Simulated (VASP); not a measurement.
A run of VASP 6.6.1 is set up as follows.

File INCAR:

```
SYSTEM = Mg2As
ALGO = Fast ; EDIFF = 1E-6
ENCUT = 520 ; GGA = PE
ISIF = 2 ; ISMEAR = -1
LASPH = .TRUE. ; LCHARG = .FALSE.
LREAL = .FALSE. ; LWAVE = .FALSE.
NBANDS = 18 ; NELM = 100
PREC = Accurate ; SIGMA = 0.05
```

Contents of KPOINTS:

```
k-points
0
G
  8 8 8
  0 0 0
```

The input POSCAR:

```
Mg2As
1.0
   -1.9172630000      2.8046120000      5.9547240000
    1.9172630000     -2.8046120000      5.9547240000
    1.9172630000      2.8046120000     -5.9547240000
As Mg
2 4
Direct
    0.3559500000      0.8416910000      0.5012160000
    0.6507600000      0.1545440000      0.5098410000
    0.1906870000      0.1849840000     -0.0198520000
    0.2563090000      0.5080360000      0.7594910000
    0.7428400000      0.4824430000      0.2223660000
    0.8024520000      0.8074730000      0.0092860000
```

Potentials or basis: VASP PAW PBE potentials, release 64 (As, Mg).

Command:

```bash
$ cat potpaw_PBE.64/As/POTCAR potpaw_PBE.64/Mg/POTCAR > POTCAR
$ mpirun -np 1 vasp_std > vasp.out
```

Estimate the band gap on the k mesh.

zero (bands 9 and 10 overlap by 0.55 eV).

What does it give for the pressure?

0.2 GPa.

Estimate the largest force.

0.660 eV/Å.

Forces in eV/Å, atoms in the order of the input:
```
As  -0.056 -0.119  0.647
As  -0.083 -0.087 -0.507
Mg   0.114  0.091 -0.222
Mg   0.015 -0.100 -0.066
Mg   0.053  0.195 -0.099
Mg  -0.043  0.020  0.246
```

Caveat: the cell differs from its parent crystal (atoms moved at random).

Run time: the PBE single point behind this (6 atoms in its input) took 19 min on one MPI rank of Intel Xeon Platinum 8488C (Sapphire Rapids). The host was shared with other jobs, which can slow a run.
